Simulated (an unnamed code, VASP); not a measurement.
## One calculation of Rh, two programs

```xyz
2
Lattice="2.7247 0.0000 0.0000 -1.3624 2.3597 0.0000 0.0000 0.0000 4.3847" Properties=species:S:1:pos:R:3 pbc="T T T"
Rh    0.0000    0.0000    0.0000
Rh    0.0000    1.5731    2.1923
```

Alike in both runs: task single point; functional PBE; k mesh 30 × 30 × 20; occupations gaussian, width 0.1 eV; no spin polarisation.

```csv
,VASP,unnamed code
version,VASP 6.6.1,unnamed code
potentials or method,"VASP PAW PBE potentials, release 64 (Rh_pv)","scalar-relativistic, plane waves, PAW"
plane-wave cutoff (eV),520,420
valence electrons in the cell,30,34
```

```csv
,VASP,unnamed code,unnamed code less VASP
gap on the k mesh at the Fermi level (eV),none,none,-
pressure (GPa),0.1,0.0,-0.08
"traceless stress, the component that is largest in VASP (GPa)",0.38,0.37,-0.007
```

A gap of «none» marks a metal or a gap that the smearing closes. VASP's potentials hold 30 valence electrons a cell and the unnamed code's 34, so a difference there can come from the potentials and not from the codes.

Cost of the runs:

- unnamed code: 25 s of wall time on 1 thread of an Arm Neoverse V1, started by `dft run input.yaml --threads 1 --pin off --max-ram 2560MiB --backend cpu --events-out ev --progress --plain --runs-dir out`.

Each run was timed once on a shared host, so it is rough. A time includes anything else that the run computed. The unnamed code was a development build. These times show the scale of the cost.
